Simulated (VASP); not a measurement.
Wanted: the native input for a VASP 6.6.1 run.

* Task: single point
* Functional: PBE
* Dispersion: D3(BJ)
* Potentials or basis: VASP PAW PBE potentials, release 64 (Sn_d, O)
* Cutoff: 600 eV
* k mesh: 12 × 12 × 12
* Occupations: gaussian, width 0.1 eV
* Spin: no spin polarisation
* Dipole correction: no
* Further INCAR settings: ALGO = Normal; EDIFF = 1e-06; NBANDS = 17

The structure of SnO lies in POSCAR:

```
SnO
1.0
    3.1033277189      0.0000000000      0.0000000000
    0.0000000000      3.1033277189      0.0000000000
    0.0000000000      0.0000000000      3.1033277189
Sn O
1 1
Direct
    0.0000000000      0.0000000000      0.0000000000
    0.5000000000      0.5000000000      0.5000000000
```

These files were run (other wordings do the same):

INCAR

```
SYSTEM = SnO
PREC = Accurate
ENCUT = 600
EDIFF = 1E-6
ISMEAR = 0
SIGMA = 0.1
LREAL = .False.
LASPH = .True.
NELM = 120
ALGO = Normal
ISIF = 2
LWAVE = .False.
LCHARG = .False.
GGA = PE
IVDW = 12
NBANDS = 17
GGA_COMPAT = .False.
```

KPOINTS

```
Automatic mesh
0
Gamma
  12 12 12
  0 0 0
```

Potentials or basis: VASP PAW PBE potentials, release 64 (Sn_d, O).

Launch:

```sh
$ cat potpaw_PBE.64/Sn_d/POTCAR potpaw_PBE.64/O/POTCAR > POTCAR
$ mpirun -np 1 vasp_std > vasp.out
```

Results of the run:

- Pressure: -0.1 GPa
- Band gap on the k mesh: zero (band 10 reaches 8.51 eV, above the bottom of band 11 at 8.38 eV)
- Dispersion energy per atom: -0.278 eV

Caveat: spin-orbit coupling is left out, which moves the levels of the heavy elements; pairwise dispersion overbinds metals, which lowers pressure and volume.

Wall time 34 s on 1 thread of AMD EPYC 9R14 (Zen 4), on a shared host, peak memory 0.17 GiB.
